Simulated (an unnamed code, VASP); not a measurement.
## Te2Pb3Se: VASP beside the unnamed code

INCAR

```
SYSTEM = Te2Pb3Se
PREC = Accurate
ENCUT = 600
EDIFF = 1E-7
ISMEAR = 0
SIGMA = 0.1
LREAL = .FALSE.
LASPH = .TRUE.
NELM = 100
ALGO = Normal
ISIF = 3
LWAVE = .FALSE.
LCHARG = .FALSE.
GGA = PE
IBRION = 2
NSW = 90
EDIFFG = -0.04
```

The input KPOINTS:

```
regular mesh
0
G
  6 6 2
  0 0 0
```

The input POSCAR:

```
Te2Pb3Se
1.0
    4.4770610600      0.0000000000      0.0000000000
   -2.2385305300      3.8772486100      0.0000000000
    0.0000000000      0.0000000000     10.9665151400
Te Pb Se
2 3 1
Direct
    0.3333333300      0.6666666700      0.6666666700
    0.6666666700      0.3333333300      0.3333333300
    0.6666666700      0.3333333300      0.8333333300
    0.0000000000      0.0000000000      0.5000000000
    0.3333333300      0.6666666700      0.1666666700
    0.0000000000      0.0000000000      0.0000000000
```

Input for the unnamed code:

```yaml
crystal:
  lattice:
    - [4.47706106, 0.0, 0.0]
    - [-2.23853053, 3.87724861, 0.0]
    - [0.0, 0.0, 10.96651514]
  atoms:
    - { symbol: Te, position: [0.33333333, 0.66666667, 0.66666667] }
    - { symbol: Te, position: [0.66666667, 0.33333333, 0.33333333] }
    - { symbol: Pb, position: [0.66666667, 0.33333333, 0.83333333] }
    - { symbol: Pb, position: [0.0, 0.0, 0.5] }
    - { symbol: Pb, position: [0.33333333, 0.66666667, 0.16666667] }
    - { symbol: Se, position: [0.0, 0.0, 0.0] }
basis:
  ecutwfc: 420
kpoints:
  mp_grid: { grid: [6, 6, 2] }
hamiltonian:
  xc: pbe
scf:
  occupations: { method: gaussian, width: 0.1 }
  lower_state_search: "off"
output:
  forces: true
  stress: true
  eigenvalues: true
relax:
  adjacent_minimum: "off"
  f_tol: 0.04
  max_steps: 70
  cell: { stress_tol: 0.4 }
```

Alike in both runs: task relaxation of cell and atoms; functional PBE; k mesh 6 × 6 × 2; occupations gaussian, width 0.1 eV; no spin polarisation.

|  | VASP | unnamed code |
| --- | --- | --- |
| version | VASP 6.6.1 | unnamed code |
| potentials or method | VASP PAW PBE potentials, release 64 (Te, Pb_d, Se) | scalar-relativistic, plane waves, PAW |
| plane-wave cutoff (eV) | 600 | 420 |
| valence electrons in the cell | 60 | 90 |

```tsv
	VASP	unnamed code	unnamed code less VASP
gap on the k mesh at the Fermi level, each at its own relaxed structure (eV)	0.68	0.70	+0.014
relaxed volume (Å³/atom)	33.54	33.62	+0.080
relaxed length of the cell vector where the two differ most in proportion (Å)	4.559	4.566	+0.0071
```

VASP's potentials hold 60 valence electrons a cell and the unnamed code's 90, so a difference there can come from the potentials and not from the codes.

Neither program's run includes spin-orbit coupling.

Time and hardware:

- unnamed code: 16 s of wall time on 1 thread of an AMD EPYC 9R45 (Zen 5), started by `dft run input.yaml --threads 1 --pin off --max-ram 2560MiB --backend cpu --events-out ev --progress --plain --runs-dir out`.

Each run was timed once on a host shared with other jobs, which can slow it. The unnamed code's time covers its whole relaxation, of 4 steps. The unnamed code was a development build.
